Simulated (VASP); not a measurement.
# As (Im-3m) in VASP: a series of runs

The runs below take As through density of states, electric field gradients, with PBE.

All numbers are computed with VASP 6.6.1; they aren't measurements. Logs are shortened: lines on timing, memory, paths and dates and some standing lists are left out, and cuts for length are marked.

### 1 The cell of the first run

It takes space group Im-3m (No. 229, cubic). Conventional cell: a = 3.368 Å, b = 3.368 Å, c = 3.368 Å, α = 90.00°, β = 90.00°, γ = 90.00°. Within 3.8 Å of As (site symmetry m-3m) lie 14 As at 2.92 to 3.37 Å.

### 2 Density of states, PBE

POSCAR

```
As
1.0
   -1.6839830485      1.6839830485      1.6839830485
    1.6839830485     -1.6839830485      1.6839830485
    1.6839830485      1.6839830485     -1.6839830485
As
1
Direct
    0.0000000000      0.0000000000      0.0000000000
```

INCAR.step1

```
SYSTEM = As
ALGO = Normal
EDIFF = 1E-6
ENCUT = 520
GGA = PE
ISIF = 2
ISMEAR = -1
LASPH = .True.
LCHARG = .True.
LREAL = .False.
LWAVE = .False.
NBANDS = 8
NELM = 60
PREC = Accurate
SIGMA = 0.05
```

KPOINTS.step1

```
k-points
0
Gamma
  16 16 16
  0 0 0
```

INCAR.step2

```
SYSTEM = As
ALGO = Normal
EDIFF = 1E-6
ENCUT = 520
GGA = PE
ICHARG = 11
ISIF = 2
ISMEAR = -5
LASPH = .True.
LCHARG = .False.
LORBIT = 11
LREAL = .False.
LWAVE = .False.
NEDOS = 1001
NELM = 60
PREC = Accurate
SIGMA = 0.05
```

KPOINTS.step2

```
k-points
0
Gamma
  24 24 24
  0 0 0
```

Potentials or basis: VASP PAW PBE potentials, release 64 (As).

Launch:

```sh
> cat potpaw_PBE.64/As/POTCAR > POTCAR
> cp INCAR.step1 INCAR
> cp KPOINTS.step1 KPOINTS
> mpirun -np 1 vasp_std > vasp.out
> cp INCAR.step2 INCAR
> cp KPOINTS.step2 KPOINTS
> mpirun -np 1 vasp_std > vasp.out
```

OUTCAR:

```text
SYSTEM = As
   EDIFF = 1E-6
   ENCUT = 520
   GGA = PE
   ICHARG = 11
   ISIF = 2
   ISMEAR = -5
   LASPH = .True.
   LORBIT = 11
   LREAL = .False.
   NELM = 60
   PREC = Accurate

 ion  position               nearest neighbor table
   1  0.000  0.000  0.000-

  LATTYP: Found a body centered cubic cell.
 ALAT       =     3.3679660970

  Lattice vectors:

 A1 = (  -1.6839830485,   1.6839830485,   1.6839830485)
 A2 = (   1.6839830485,  -1.6839830485,   1.6839830485)
 A3 = (   1.6839830485,   1.6839830485,  -1.6839830485)

Analysis of symmetry for initial positions (statically):
=====================================================================
 Subroutine PRICEL returns:
 Original cell was already a primitive cell.

 Routine SETGRP: Setting up the symmetry group for a
 body centered cubic supercell.

 Subroutine GETGRP returns: Found 48 space group operations
 (whereof 48 operations were pure point group operations)
 out of a pool of 48 trial point group operations.

The static configuration has the point symmetry O_h .

Analysis of symmetry for dynamics (positions and initial velocities):
=====================================================================
 Subroutine PRICEL returns:
 Original cell was already a primitive cell.

 Routine SETGRP: Setting up the symmetry group for a
 body centered cubic supercell.

 Subroutine GETGRP returns: Found 48 space group operations
 (whereof 48 operations were pure point group operations)
 out of a pool of 48 trial point group operations.

The dynamic configuration has the point symmetry O_h .

 Subroutine INISYM returns: Found 48 space group operations
 (whereof 48 operations are pure point group operations),
 and found     1 'primitive' translations

----------------------------------------------------------------------------------------

                                     Primitive cell

  volume of cell :      19.1017

  direct lattice vectors                    reciprocal lattice vectors
    -1.683983049  1.683983049  1.683983049     0.000000000  0.296915103  0.296915103
     1.683983049 -1.683983049  1.683983049     0.296915103  0.000000000  0.296915103
     1.683983049  1.683983049 -1.683983049     0.296915103  0.296915103  0.000000000

  length of vectors
     2.916744199  2.916744199  2.916744199     0.419901365  0.419901365  0.419901365

[... 80 lines left out ...]
   EDIFF  = 0.1E-05   stopping-criterion for ELM
   LREAL  =      F    real-space projection
   EDIFFG = 0.1E-04   stopping-criterion for IOM
   NSW    =      0    number of steps for IOM
   IBRION =     -1    ionic relax: 0-MD 1-quasi-New 2-CG
   NFREE  =      0    steps in history (QN), initial steepest desc. (CG)
   ISIF   =      2    stress and relaxation
   ISYM   =      2    0-nonsym 1-usesym 2-fastsym
   POTIM  = 0.5000    time-step for ionic-motion
   TEBEG  =    0.0;   TEEND  =   0.0 temperature during run
   PSTRESS=    0.0 pullay stress
   NELECT =       5.0000    total number of electrons
   NUPDOWN=      -1.0000    fix difference up-down
   EMIN   =  10.00;   EMAX   =-10.00  energy-range for DOS
   EFERMI =   0.00;   METHOD = LEGACY
   ISMEAR =    -5;   SIGMA  =   0.05  broadening in eV -4-tet -1-fermi 0-gaus
   EFERMI_NEDOS =   21; number of points for ismear=-14 and -15
   IALGO  =     38    algorithm
   IMIX   =      4    mixing-type and parameters
     AMIX     =   0.40;   BMIX     =  1.00
     AMIX_MAG =   1.60;   BMIX_MAG =  1.00
  volume/ion in A,a.u.               =      19.10       128.90
  Fermi-wavevector in a.u.,A,eV,Ry     =   1.047226  1.978970 14.921271  1.096682
  Thomas-Fermi vector in A             =   2.182097
   LORBIT       =     11    0 simple, 1 ext, 2 COOP (PROOUT), +10 PAW based schemes
   GGA     = PE    functional components
   LHFCALC =     F    Hartree Fock is set to
   AEXX    =    0.0000 exact exchange contribution
   IVDW    =     0    specifies the selected vdW correction
   LEPSILON=     F    determine dielectric tensor
   LRPA    =     F    only Hartree local field effects (RPA)
 non-spin polarized calculation
 Fermi weights with tetrahedron method with Bloechl corrections
  energy-cutoff  :      520.00
  volume of cell :       19.10
 maximum number of plane-waves:       535
 NGX is ok and might be reduce to    24

 number of electron       4.9999999 magnetization

 Free energy of the ion-electron system (eV)
  ---------------------------------------------------
  ext. energy  EPLUGINS =         0.00000000
  ---------------------------------------------------
  free energy    TOTEN  =        -4.23322477 eV

  energy without entropy =       -4.23322477  energy(sigma->0) =       -4.23322477

 E-fermi :   6.4048     XC(G=0): -10.7580

 val. band max:        6.4266472720   @ k =  -0.3750   0.4167   0.1667
 cond. band min:       6.2920414598   @ k =   0.1667   0.1667   0.1667
 fundamental gap:     -0.1346058122
 Fermi energy:         6.4048073864

 k-point     1 :       0.0000    0.0000    0.0000
  band No.  band energies     occupation
      1      -8.6021      2.00000
      2      12.3030      0.00000
      3      12.3030      0.00000
      4      12.3030      0.00000
      5      19.4539      0.00000
      6      19.4539      0.00000
[... 199 lines left out ...]
 k-point    24 :       0.4583    0.0417    0.0000
  band No.  band energies     occupation
      1      -3.9209      2.00000
      2       0.0795      2.00000
      3       8.1689      0.00000
      4      10.5279      0.00000
      5      14.3678      0.00000
      6      15.2337      0.00000

 [... further k-points ...]

------------------------ aborting loop because EDIFF is reached ----------------------------------------

  FORCE on cell =-STRESS in cart. coord.  units (eV):
  Direction    XX          YY          ZZ          XY          YZ          ZX
  --------------------------------------------------------------------------------------
  -------------------------------------------------------------------------------------
  Total       -0.0196506     -0.0196506     -0.0196506     -0.0000000      0.0000000      0.0000000
  in kB       -1.6482111     -1.6482111     -1.6482111     -0.0000000      0.0000000      0.0000000
  external PRESSURE =      -1.6482111 kB  Pullay stress =       0.0000000 kB

 VOLUME and BASIS-vectors are now :
 -----------------------------------------------------------------------------
  energy-cutoff  :      520.00
  volume of cell :       19.10
      direct lattice vectors                 reciprocal lattice vectors
    -1.683983049  1.683983049  1.683983049     0.000000000  0.296915103  0.296915103
     1.683983049 -1.683983049  1.683983049     0.296915103  0.000000000  0.296915103
     1.683983049  1.683983049 -1.683983049     0.296915103  0.296915103  0.000000000

 POSITION                                       TOTAL-FORCE (eV/Angst)
 -----------------------------------------------------------------------------------
      0.00000      0.00000      0.00000        -0.000000     -0.000000      0.000000
 -----------------------------------------------------------------------------------
    total drift:                                0.000000      0.000000     -0.000000

  FREE ENERGIE OF THE ION-ELECTRON SYSTEM (eV)
  ---------------------------------------------------
  free  energy   TOTEN  =        -4.2332247746 eV

  energy  without entropy=       -4.2332247746  energy(sigma->0) =       -4.23322477

 total charge

# of ion       s       p       d       tot
------------------------------------------
    1        1.338   1.222   0.049   2.609
```

OSZICAR.step1:

```text
N       E                     dE             d eps       ncg     rms          rms(c)
DAV:   1     0.211024251102E+01    0.21102E+01   -0.21592E+03  2328   0.477E+02
DAV:   2    -0.417677884382E+01   -0.62870E+01   -0.61551E+01  3208   0.493E+01
DAV:   3    -0.423761277429E+01   -0.60834E-01   -0.60790E-01  2760   0.510E+00
DAV:   4    -0.423765094081E+01   -0.38167E-04   -0.38166E-04  3568   0.146E-01
DAV:   5    -0.423765094836E+01   -0.75505E-08   -0.72939E-08  2744   0.142E-03    0.186E+00
DAV:   6    -0.423542067382E+01    0.22303E-02   -0.22468E-03  2768   0.249E-01    0.109E+00
DAV:   7    -0.423461065659E+01    0.81002E-03   -0.43131E-03  2712   0.345E-01    0.467E-02
DAV:   8    -0.423463170983E+01   -0.21053E-04   -0.54120E-05  2848   0.538E-02    0.556E-03
DAV:   9    -0.423463177930E+01   -0.69470E-07   -0.34337E-07  3304   0.465E-03
   1 F= -.42346318E+01 E0= -.42321417E+01  d E =-.498016E-02
```

Wall time 68 s (1 thread of Intel Xeon 8259CL, shared host); peak memory 0.18 GiB.

What came out:

| Quantity | Value |
| --- | --- |
| Valence electrons inside the program's atomic spheres | As 2.61 |

Caveat: tetrahedron occupations give inexact forces and stress in metals.

### 3 Electric field gradients, PBE (volume scaled by 0.96)

INCAR

```
PREC = Accurate
ENCUT = 400
EDIFF = 1E-8
ISMEAR = -1
SIGMA = 0.05
LREAL = False
LASPH = True
NELM = 120
ALGO = Normal
ISIF = 2
LWAVE = False
LCHARG = False
GGA = PE
LEFG = True
NBANDS = 8
GGA_COMPAT = False
```

KPOINTS

```
regular mesh
0
Gamma
  16 16 16
```

POSCAR

```
As
1.0
   -1.6612237308      1.6612237308      1.6612237308
    1.6612237308     -1.6612237308      1.6612237308
    1.6612237308      1.6612237308     -1.6612237308
As
1
Direct
    0.0000000000      0.0000000000      0.0000000000
```

Potentials or basis: VASP PAW PBE potentials, release 64 (As).

Launch:

```sh
> cat potpaw_PBE.64/As/POTCAR > POTCAR
> mpirun -np 1 vasp_std > vasp.out
```

OUTCAR:

```text
PREC = Accurate
   ENCUT = 400
   EDIFF = 1E-8
   ISMEAR = -1
   LREAL = False
   LASPH = True
   NELM = 120
   ISIF = 2
   GGA = PE

 ion  position               nearest neighbor table
   1  0.000  0.000  0.000-

  LATTYP: Found a body centered cubic cell.
 ALAT       =     3.3224474616

  Lattice vectors:

 A1 = (  -1.6612237308,   1.6612237308,   1.6612237308)
 A2 = (   1.6612237308,  -1.6612237308,   1.6612237308)
 A3 = (   1.6612237308,   1.6612237308,  -1.6612237308)

Analysis of symmetry for initial positions (statically):
=====================================================================
 Subroutine PRICEL returns:
 Original cell was already a primitive cell.

 Routine SETGRP: Setting up the symmetry group for a
 body centered cubic supercell.

 Subroutine GETGRP returns: Found 48 space group operations
[... 443 lines left out ...]
  external PRESSURE =      35.1610756 kB  Pullay stress =       0.0000000 kB

 VOLUME and BASIS-vectors are now :
 -----------------------------------------------------------------------------
  energy-cutoff  :      400.00
  volume of cell :       18.34
      direct lattice vectors                 reciprocal lattice vectors
    -1.661223731  1.661223731  1.661223731     0.000000000  0.300982938  0.300982938
     1.661223731 -1.661223731  1.661223731     0.300982938  0.000000000  0.300982938
     1.661223731  1.661223731 -1.661223731     0.300982938  0.300982938  0.000000000

 POSITION                                       TOTAL-FORCE (eV/Angst)
 -----------------------------------------------------------------------------------
      0.00000      0.00000      0.00000         0.000000      0.000000     -0.000000
 -----------------------------------------------------------------------------------
    total drift:                               -0.000000     -0.000000      0.000000

  FREE ENERGIE OF THE ION-ELECTRON SYSTEM (eV)
  ---------------------------------------------------
  free  energy   TOTEN  =        -4.2261559060 eV

  energy  without entropy=       -4.2210993908  energy(sigma->0) =       -4.22362765

 Electric field gradients (V/A^2)
---------------------------------------------------------------------
 ion       V_xx      V_yy      V_zz      V_xy      V_xz      V_yz
---------------------------------------------------------------------
   1      -0.000    -0.000    -0.000     0.000     0.000     0.000
---------------------------------------------------------------------

 Electric field gradients after diagonalization (V/A^2)
 (convention: |V_zz| > |V_xx| > |V_yy|)
----------------------------------------------------------------------
 ion       V_xx      V_yy      V_zz     asymmetry (V_yy - V_xx)/ V_zz
----------------------------------------------------------------------
   1      -0.000    -0.000     0.000       0.000
----------------------------------------------------------------------

           NMR quadrupolar parameters

 Cq : quadrupolar parameter    Cq=e*Q*V_zz/h
 eta: asymmetry parameters     (V_yy - V_xx)/ V_zz
 Q  : nuclear electric quadrupole moment in mb (millibarn)
----------------------------------------------------------------------
 ion       Cq(MHz)       eta       Q (mb)
----------------------------------------------------------------------
   1       0.000       0.000       1.000
----------------------------------------------------------------------
```

OSZICAR:

```text
N       E                     dE             d eps       ncg     rms          rms(c)
DAV:   1     0.749046996528E+00    0.74905E+00   -0.18914E+03  2376   0.389E+02
DAV:   2    -0.419121830642E+01   -0.49403E+01   -0.47205E+01  3224   0.425E+01
DAV:   3    -0.422911233507E+01   -0.37894E-01   -0.37813E-01  2592   0.399E+00
DAV:   4    -0.422913403321E+01   -0.21698E-04   -0.21698E-04  3616   0.111E-01
DAV:   5    -0.422913403856E+01   -0.53552E-08   -0.49212E-08  2592   0.108E-03    0.200E+00
DAV:   6    -0.422699512646E+01    0.21389E-02   -0.19030E-03  2784   0.231E-01    0.117E+00
DAV:   7    -0.422613919692E+01    0.85593E-03   -0.37381E-03  2768   0.322E-01    0.446E-02
DAV:   8    -0.422615624113E+01   -0.17044E-04   -0.44224E-05  2864   0.489E-02    0.546E-03
DAV:   9    -0.422615630369E+01   -0.62564E-07   -0.30795E-07  3520   0.431E-03    0.316E-03
DAV:  10    -0.422615591607E+01    0.38763E-06   -0.80051E-08  2792   0.165E-03    0.138E-04
DAV:  11    -0.422615590596E+01    0.10102E-07   -0.10378E-09  2272   0.218E-04    0.694E-05
DAV:  12    -0.422615590602E+01   -0.53234E-10   -0.47114E-11  1496   0.549E-05
   1 F= -.42261559E+01 E0= -.42236276E+01  d E =-.505652E-02
```

stdout:

```text
POSCAR found type information on POSCAR As
 POSCAR found :  1 types and       1 ions
 scaLAPACK will be used
 LDA part: xc-table for (Slater+PW92), standard interpolation
 POSCAR, INCAR and KPOINTS ok, starting setup
 FFT: planning ... GRIDC
 FFT: planning ... GRID_SOFT
 FFT: planning ... GRID
 WAVECAR not read
 entering main loop
ion   1
```

It took 7.9 s on 1 thread of AMD EPYC 9R45 (Zen 5), shared host; peak memory 0.1 GiB.

What came out:

```yaml
Free_energy: -4.2262 eV
Pressure: 3.5 GPa
```

Caveat: without QUAD_EFG the Cq values of the log hold for a quadrupole moment of 1 mb, not for the nuclei.
